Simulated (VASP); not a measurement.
## SnO: single point with PBEsol

The system is SnO.

```
CELL_PARAMETERS angstrom
-2.69046 2.69048 0.00000
-2.69046 -2.69048 0.00000
0.00000 0.00000 9.74482
ATOMIC_POSITIONS crystal
Sn 0.00081 0.99919 0.66456
Sn 0.99919 0.00081 0.17739
Sn 0.49919 0.50081 0.91524
Sn 0.50081 0.49919 0.42807
O 0.99922 0.50078 0.05914
O 0.00078 0.49922 0.54632
O 0.49922 0.00078 0.05914
O 0.50078 0.99922 0.54632
```

This cell differs from its parent crystal: the distance across one plane changed.

| Item | Value |
| --- | --- |
| Program | VASP 6.6.1 |
| Task | single point |
| Functional | PBEsol |
| Potentials or basis | VASP PAW PBE potentials, release 64 (Sn_d, O) |
| Cutoff | 520 eV |
| k mesh | 10 × 10 × 4 |
| Occupations | gaussian, width 0.15 eV |
| Spin | no spin polarisation |
| Dipole correction | no |
| Further INCAR settings | ALGO = Normal; EDIFF = 1e-06; NBANDS = 50 |

- Pressure: -3.3 GPa
- Largest force: 2.792 eV/Å
- Band gap on the k mesh: zero (bands 40 and 41 overlap by 0.37 eV)

Forces on the atoms (eV/Å):
```
Sn   0.000 -0.004 -0.204
Sn   0.000  0.004 -0.858
Sn   0.000  0.003  2.792
Sn   0.000 -0.003 -0.476
O   -0.001  0.001 -0.998
O    0.000 -0.001  0.371
O    0.001  0.001 -0.998
O    0.000 -0.001  0.371
```

Stress tensor (GPa, compression positive):
```
-2.13  0.00  0.00
 0.00 -2.13  0.00
 0.00  0.00 -5.70
```

Levels at points of the mesh, in eV from the Fermi level:
| k point | band 36 | band 37 | band 38 | band 39 | band 40 | band 41 | band 42 | band 43 | band 44 | band 45 |
| --- | --- | --- | --- | --- | --- | --- | --- | --- | --- | --- |
| (0.00, 0.00, 0.00) | -3.00 | -2.33 | -2.30 | -2.30 | 0.02 | 1.89 | 2.16 | 2.60 | 2.60 | 3.66 |
| (0.50, 0.00, 0.00) | -3.74 | -2.91 | -2.84 | -1.85 | -1.58 | 2.10 | 2.34 | 3.28 | 3.29 | 4.72 |
| (0.50, 0.50, 0.00) | -2.62 | -2.05 | -1.84 | -1.78 | -1.56 | -0.34 | -0.34 | 2.09 | 2.09 | 3.74 |
| (0.00, 0.00, 0.50) | -3.00 | -2.30 | -2.30 | -0.72 | -0.57 | 1.57 | 2.00 | 2.93 | 2.93 | 3.57 |
| (0.50, 0.00, 0.50) | -3.74 | -2.60 | -2.45 | -2.10 | -1.89 | 2.19 | 2.42 | 3.17 | 3.19 | 4.78 |
| (0.50, 0.50, 0.50) | -2.62 | -2.29 | -2.01 | -1.84 | -1.56 | 0.28 | 0.28 | 0.96 | 0.96 | 4.13 |

Run time: 7.5 min on 1 thread of Intel(R) Xeon(R) Platinum 8488C (Sapphire Rapids), with other jobs on the host, peak memory 0.63 GiB.

Caveat: the cell differs from its parent crystal (the distance across one plane changed); the cell stands under tension; semilocal functionals underestimate gaps, and a narrow one can read as zero; the PAW data sets were made with another functional, which shifts forces and pressure a little; spin-orbit coupling is left out, which moves the levels of the heavy elements.
